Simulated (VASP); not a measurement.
# CaS (Fm-3m) in VASP: a series of runs

CaS is run at these levels: PBE; tasks: relaxation of cell and atoms.

All numbers are computed with VASP 6.6.1; they aren't measurements. Logs are shortened: lines on timing, memory, paths and dates and some standing lists are left out, and cuts for length are marked.

### Step 1. The cell of the first run

Symmetry: Fm-3m, No. 225, cubic system. The conventional cell has a = 5.729 Å, b = 5.729 Å, c = 5.729 Å, α = 90.00°, β = 90.00°, γ = 90.00°. Within 3.8 Å of Ca (site symmetry m-3m) lie 6 S at 2.86 Å. Within 3.8 Å of S (site symmetry m-3m) lie 6 Ca at 2.86 Å.

### Step 2. Relaxation of cell and atoms, PBE

Input file INCAR:

```
PREC = Accurate
ENCUT = 500
EDIFF = 1E-7
ISMEAR = 0
SIGMA = 0.1
LREAL = False
LASPH = True
NELM = 120
ALGO = Normal
ISIF = 3
LWAVE = False
LCHARG = False
GGA = PE
IBRION = 2
NSW = 90
EDIFFG = -0.04
GGA_COMPAT = False
NELMIN = 4
```

Input file KPOINTS:

```
regular mesh
0
Gamma
  6 6 6
```

Input file POSCAR:

```
CaS
1.0
    0.0000000000      2.8646694463      2.8646694463
    2.8646694463      0.0000000000      2.8646694463
    2.8646694463      2.8646694463      0.0000000000
Ca S
1 1
Direct
    0.5000000000      0.5000000000      0.5000000000
    0.0000000000      0.0000000000      0.0000000000
```

Potentials or basis: VASP PAW PBE potentials, release 64 (Ca_sv, S).

Started as:

```console
$ cat potpaw_PBE.64/Ca_sv/POTCAR potpaw_PBE.64/S/POTCAR > POTCAR
$ mpirun -np 1 vasp_std > vasp.out
```

OUTCAR:

```text
PREC = Accurate
   ENCUT = 500
   EDIFF = 1E-7
   ISMEAR = 0
   LREAL = False
   LASPH = True
   NELM = 120
   ISIF = 3
   GGA = PE
   IBRION = 2
   NSW = 90
   EDIFFG = -0.04
   NELMIN = 4

 ion  position               nearest neighbor table
   1  0.500  0.500  0.500-   2 2.86   2 2.86   2 2.86   2 2.86   2 2.86   2 2.86
   2  0.000  0.000  0.000-   1 2.86   1 2.86   1 2.86   1 2.86   1 2.86   1 2.86

  LATTYP: Found a face centered cubic cell.
 ALAT       =     5.7293388926

  Lattice vectors:

 A1 = (   0.0000000000,   2.8646694463,   2.8646694463)
 A2 = (   2.8646694463,   0.0000000000,   2.8646694463)
 A3 = (   2.8646694463,   2.8646694463,   0.0000000000)

Analysis of symmetry for initial positions (statically):
=====================================================================
 Subroutine PRICEL returns:
 Original cell was already a primitive cell.

 Routine SETGRP: Setting up the symmetry group for a
 face centered cubic supercell.

 Subroutine GETGRP returns: Found 48 space group operations
 (whereof 48 operations were pure point group operations)
 out of a pool of 48 trial point group operations.

The static configuration has the point symmetry O_h .

Analysis of symmetry for dynamics (positions and initial velocities):
=====================================================================
 Subroutine PRICEL returns:
 Original cell was already a primitive cell.

 Routine SETGRP: Setting up the symmetry group for a
 face centered cubic supercell.

 Subroutine GETGRP returns: Found 48 space group operations
 (whereof 48 operations were pure point group operations)
 out of a pool of 48 trial point group operations.

The dynamic configuration has the point symmetry O_h .

 Subroutine INISYM returns: Found 48 space group operations
 (whereof 48 operations are pure point group operations),
 and found     1 'primitive' translations

----------------------------------------------------------------------------------------

                                     Primitive cell

  volume of cell :      47.0169

  direct lattice vectors                    reciprocal lattice vectors
     0.000000000  2.864669446  2.864669446    -0.174540208  0.174540208  0.174540208
     2.864669446  0.000000000  2.864669446     0.174540208 -0.174540208  0.174540208
     2.864669446  2.864669446  0.000000000     0.174540208  0.174540208 -0.174540208

  length of vectors
     4.051254383  4.051254383  4.051254383     0.302312508  0.302312508  0.302312508

  position of ions in fractional coordinates (direct lattice)
     0.500000000  0.500000000  0.500000000
     0.000000000  0.000000000  0.000000000

  ion indices of the primitive-cell ions
   primitive index   ion index
                 1           1
                 2           2

----------------------------------------------------------------------------------------

 KPOINTS: regular mesh

Automatic generation of k-mesh.
 Grid dimensions read from file:
 generate k-points for:    6    6    6

 Generating k-lattice:

  Cartesian coordinates                     Fractional coordinates (reciprocal lattice)
    -0.029090035  0.029090035  0.029090035     0.166666667  0.000000000  0.000000000
     0.029090035 -0.029090035  0.029090035     0.000000000  0.166666667  0.000000000
     0.029090035  0.029090035 -0.029090035     0.000000000  0.000000000  0.166666667

  Length of vectors
     0.050385418  0.050385418  0.050385418

[... 51 lines left out ...]
   ISYM   =      2    0-nonsym 1-usesym 2-fastsym
   POTIM  = 0.5000    time-step for ionic-motion
   TEBEG  =    0.0;   TEEND  =   0.0 temperature during run
   PSTRESS=    0.0 pullay stress
   NELECT =      16.0000    total number of electrons
   NUPDOWN=      -1.0000    fix difference up-down
   EMIN   =  10.00;   EMAX   =-10.00  energy-range for DOS
   EFERMI =   0.00;   METHOD = LEGACY
   ISMEAR =     0;   SIGMA  =   0.10  broadening in eV -4-tet -1-fermi 0-gaus
   EFERMI_NEDOS =   21; number of points for ismear=-14 and -15
   IALGO  =     38    algorithm
   IMIX   =      4    mixing-type and parameters
     AMIX     =   0.40;   BMIX     =  1.00
     AMIX_MAG =   1.60;   BMIX_MAG =  1.00
  volume/ion in A,a.u.               =      23.51       158.64
  Fermi-wavevector in a.u.,A,eV,Ry     =   1.142958  2.159878 17.774015  1.306353
  Thomas-Fermi vector in A             =   2.279655
   LORBIT       =      0    0 simple, 1 ext, 2 COOP (PROOUT), +10 PAW based schemes
   GGA     = PE    functional components
   LHFCALC =     F    Hartree Fock is set to
   AEXX    =    0.0000 exact exchange contribution
   IVDW    =     0    specifies the selected vdW correction
   LEPSILON=     F    determine dielectric tensor
   LRPA    =     F    only Hartree local field effects (RPA)
 conjugate gradient relaxation of ions
 non-spin polarized calculation
 Gauss-broadening in eV      SIGMA  =   0.10
  energy-cutoff  :      500.00
  volume of cell :       47.02
 maximum number of plane-waves:      1243
 NGX is ok and might be reduce to    30
   NGX = 15   NGY = 15   NGZ = 15

--------------------------------------- Ionic step        1  -------------------------------------------

 number of electron      16.0000004 magnetization

 Free energy of the ion-electron system (eV)
  ---------------------------------------------------
  ext. energy  EPLUGINS =         0.00000000
  ---------------------------------------------------
  free energy    TOTEN  =       -10.36427465 eV

  energy without entropy =      -10.36427465  energy(sigma->0) =      -10.36427465

------------------------ aborting loop because EDIFF is reached ----------------------------------------

  FORCE on cell =-STRESS in cart. coord.  units (eV):
  Direction    XX          YY          ZZ          XY          YZ          ZX
  --------------------------------------------------------------------------------------
  -------------------------------------------------------------------------------------
  Total       -0.1093339     -0.1093339     -0.1093339      0.0000000      0.0000000     -0.0000000
  in kB       -3.7257344     -3.7257344     -3.7257344      0.0000000      0.0000000     -0.0000000
  external PRESSURE =      -3.7257344 kB  Pullay stress =       0.0000000 kB

 VOLUME and BASIS-vectors are now :
 -----------------------------------------------------------------------------
  energy-cutoff  :      500.00
  volume of cell :       47.02
      direct lattice vectors                 reciprocal lattice vectors
     0.000000000  2.864669446  2.864669446    -0.174540208  0.174540208  0.174540208
     2.864669446  0.000000000  2.864669446     0.174540208 -0.174540208  0.174540208
     2.864669446  2.864669446  0.000000000     0.174540208  0.174540208 -0.174540208

 POSITION                                       TOTAL-FORCE (eV/Angst)
 -----------------------------------------------------------------------------------
      2.86467      2.86467      2.86467         0.000000      0.000000      0.000000
      0.00000      0.00000      0.00000        -0.000000     -0.000000     -0.000000
 -----------------------------------------------------------------------------------
    total drift:                                0.000000      0.000000      0.000000

  FREE ENERGIE OF THE ION-ELECTRON SYSTEM (eV)
  ---------------------------------------------------
  free  energy   TOTEN  =       -10.3642746466 eV

  energy  without entropy=      -10.3642746466  energy(sigma->0) =      -10.36427465

--------------------------------------- Ionic step        2  -------------------------------------------

 number of electron      16.0000004 magnetization

 Free energy of the ion-electron system (eV)
  ---------------------------------------------------
  ext. energy  EPLUGINS =         0.00000000
  ---------------------------------------------------
  free energy    TOTEN  =       -10.36462363 eV

  energy without entropy =      -10.36462363  energy(sigma->0) =      -10.36462363

 E-fermi :   3.1083     XC(G=0):  -9.2715

 val. band max:        2.6574541990   @ k =   0.0000   0.0000   0.0000
 cond. band min:       5.0364264552   @ k =   0.5000   0.5000   0.0000
 fundamental gap:      2.3789722562
 Fermi energy:         3.1083206239

 k-point     1 :       0.0000    0.0000    0.0000
  band No.  band energies     occupation
      1     -36.5767      2.00000
      2     -17.5554      2.00000
      3     -17.5554      2.00000
      4     -17.5554      2.00000
      5      -8.6351      2.00000
      6       2.6575      2.00000
      7       2.6575      2.00000
      8       2.6575      2.00000
      9       6.7420      0.00000
     10       6.8223      0.00000
     11       6.8223      0.00000
     12       6.8223      0.00000
[... 211 lines left out ...]
 k-point    16 :      -0.3333    0.5000    0.1667
  band No.  band energies     occupation
      1     -36.5626      2.00000
      2     -17.6548      2.00000
      3     -17.6196      2.00000
      4     -17.6090      2.00000
      5      -7.9387      2.00000
      6       0.6202      2.00000
      7       1.2700      2.00000
      8       1.2935      2.00000
      9       6.3331      0.00000
     10       8.5290      0.00000
     11       8.5378      0.00000
     12       9.1415      0.00000

------------------------ aborting loop because EDIFF is reached ----------------------------------------

  FORCE on cell =-STRESS in cart. coord.  units (eV):
  Direction    XX          YY          ZZ          XY          YZ          ZX
  --------------------------------------------------------------------------------------
  -------------------------------------------------------------------------------------
  Total        0.0220825      0.0220825      0.0220825      0.0000000      0.0000000     -0.0000000
  in kB        0.7584829      0.7584829      0.7584829      0.0000000      0.0000000     -0.0000000
  external PRESSURE =       0.7584829 kB  Pullay stress =       0.0000000 kB

 VOLUME and BASIS-vectors are now :
 -----------------------------------------------------------------------------
  energy-cutoff  :      500.00
  volume of cell :       46.65
      direct lattice vectors                 reciprocal lattice vectors
     0.000000000  2.857114514  2.857114514    -0.175001736  0.175001736  0.175001736
     2.857114514  0.000000000  2.857114514     0.175001736 -0.175001736  0.175001736
     2.857114514  2.857114514  0.000000000     0.175001736  0.175001736 -0.175001736

 POSITION                                       TOTAL-FORCE (eV/Angst)
 -----------------------------------------------------------------------------------
      2.85711      2.85711      2.85711        -0.000000      0.000000     -0.000000
      5.71423      5.71423      5.71423         0.000000      0.000000      0.000000
 -----------------------------------------------------------------------------------
    total drift:                                0.000000      0.000000      0.000000

  FREE ENERGIE OF THE ION-ELECTRON SYSTEM (eV)
  ---------------------------------------------------
  free  energy   TOTEN  =       -10.3646236329 eV

  energy  without entropy=      -10.3646236329  energy(sigma->0) =      -10.36462363

 reached required accuracy - stopping structural energy minimisation
```

It took 14 s on 1 thread of Intel Xeon 6975P-C (Granite Rapids), shared host; peak memory 0.16 GiB.

What came out:

| Item | Value |
| --- | --- |
| Free energy | -10.3646 eV |
| Relaxed volume | 23.32 Å³/atom |
| Relaxed cell | a = 4.041 Å, b = 4.041 Å, c = 4.041 Å, α = 60.00°, β = 60.00°, γ = 60.00° |
| Space group after relaxing (to 0.1 Å) | Fm-3m (No. 225) |
| Energy gained by relaxing | 0.2 meV/atom |
| Ionic steps | 2 |
| Pressure after relaxing | 0.1 GPa |
| Band gap on the k mesh | 2.38 eV (least direct gap 3.18 eV) |

The path:
```
step  energy change (eV)  largest force (eV/Å)  pressure (GPa)  volume (Å³)
   1              0.0000                0.0000           -0.37        47.02
   2             -0.0003                0.0000            0.08        46.65
```

Final structure:
```xyz
2
Lattice="0.0000 2.8571 2.8571 2.8571 0.0000 2.8571 2.8571 2.8571 0.0000" Properties=species:S:1:pos:R:3 pbc="T T T"
Ca    2.8571    2.8571    2.8571
S     5.7142    5.7142    5.7142
```

### Step 3. Relaxation of cell and atoms, PBE

This run uses another cell than the first one, of 23.19 Å³/atom.

Input file INCAR:

```
SYSTEM = CaS
PREC = Accurate ; ENCUT = 500
EDIFF = 1E-7 ; ISMEAR = 0
SIGMA = 0.02 ; LREAL = .FALSE.
LASPH = .TRUE. ; NELM = 120
ALGO = Normal ; ISIF = 3
LWAVE = .FALSE. ; LCHARG = .FALSE.
GGA = PE ; IBRION = 2
NSW = 100 ; EDIFFG = -0.01
GGA_COMPAT = .FALSE. ; NELMIN = 4
```

Input file KPOINTS:

```
regular mesh
0
G
  8 8 8
  0 0 0
```

Input file POSCAR:

```
CaS
1.0
    0.0000000000      2.8517888031      2.8517888031
    2.8517888031      0.0000000000      2.8517888031
    2.8517888031      2.8517888031      0.0000000000
Ca S
1 1
Direct
    0.5000000000      0.5000000000      0.5000000000
    0.0000000000      0.0000000000      0.0000000000
```

Potentials or basis: VASP PAW PBE potentials, release 64 (Ca_sv, S).

Started as:

```console
$ cat potpaw_PBE.64/Ca_sv/POTCAR potpaw_PBE.64/S/POTCAR > POTCAR
$ mpirun -np 1 vasp_std > vasp.out
```

Wall time 25 s (1 thread of Intel Xeon 6975P-C (Granite Rapids), shared host); peak memory 0.17 GiB.

It converged, with:

```yaml
Free_energy: -10.3648 eV
Relaxed_volume: 23.35 Å³/atom
Relaxed_cell: a = 4.042 Å, b = 4.042 Å, c = 4.042 Å, α = 60.00°, β = 60.00°, γ = 60.00°
Space_group_after_relaxing_to_0.1_Å: Fm-3m (No. 225)
Energy_gained_by_relaxing: 0.2 meV/atom
Ionic_steps: 3
Pressure_after_relaxing: 0.0 GPa
Band_gap_on_the_k_mesh: 2.38 eV (least direct gap 3.18 eV)
```

The path:
| step | energy change (eV) | largest force (eV/Å) | pressure (GPa) | volume (Å³) |
| --- | --- | --- | --- | --- |
| 1 | 0.0000 | 0.0000 | 0.39 | 46.39 |
| 2 | -0.0004 | 0.0000 | -0.08 | 46.77 |
| 3 | -0.0004 | 0.0000 | 0.00 | 46.70 |

Final structure:
```cif
data_structure
_symmetry_space_group_name_H-M 'P 1'
_symmetry_Int_Tables_number 1
_cell_length_a 4.0422
_cell_length_b 4.0422
_cell_length_c 4.0422
_cell_angle_alpha 60.000
_cell_angle_beta 60.000
_cell_angle_gamma 60.000
_cell_volume 46.70
loop_
_atom_site_label
_atom_site_type_symbol
_atom_site_fract_x
_atom_site_fract_y
_atom_site_fract_z
_atom_site_occupancy
Ca1 Ca 0.50000 0.50000 0.50000 1
S1 S 0.00000 0.00000 0.00000 1
```

Levels at points of the mesh, in eV from the valence-band top:
```csv
k point,band 5,band 6,band 7,band 8,band 9,band 10,band 11,band 12
"(0.00, 0.00, 0.00)",-11.29,0.00,0.00,0.00,4.08,4.17,4.17,4.17
"(0.50, 0.00, 0.00)",-10.50,-3.05,-1.13,-1.13,5.20,6.02,6.16,6.16
"(0.50, 0.50, 0.00)",-10.68,-2.25,-0.80,-0.80,2.38,5.58,5.96,6.72
```

A k mesh can miss the band edges.
